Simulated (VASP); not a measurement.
The system is CaS (Oldhamite).

```xyz
2
Lattice="4.0206 0.0000 0.0000 2.0103 3.4819 0.0000 2.0103 1.1606 3.2828" Properties=species:S:1:pos:R:3 pbc="T T T"
Ca    0.0000    0.0000    0.0000
S     4.0206    2.3213    1.6414
```

Base run:

* Program: VASP 6.6.1
* Functional: LDA
* Potentials or basis: VASP PAW LDA potentials, release 64 (Ca_sv, S)
* Cutoff: 500 eV
* k mesh: 8 × 8 × 8
* Occupations: gaussian, width 0.02 eV
* Spin: no spin polarisation

Its results: band gap on the k mesh 2.13 eV, indirect (least direct gap 2.95 eV); pressure -3.6 GPa.

Question: The run is repeated on the same cell with these changes: functional from LDA to RPBE; potentials or basis from VASP PAW LDA potentials, release 64 (Ca_sv, S) to VASP PAW PBE potentials, release 64 (Ca_sv, S). What comes out?

Answer: Band gap on the k mesh 2.47 eV, indirect (least direct gap 3.27 eV); pressure 3.2 GPa.

Caveats: the PAW data sets were made with another functional, which shifts forces and pressure a little (some runs).

A k mesh can miss the band edges.

Wall times with 2 atoms in the input: LDA single point, 34 s; RPBE single point, 48 s. They ran on one MPI rank of Intel Xeon 8259CL. Launch command: `mpirun -np 1 vasp_std > vasp.out`. Each time covers all that its run computed. The hosts were shared with other jobs, which can slow a run.
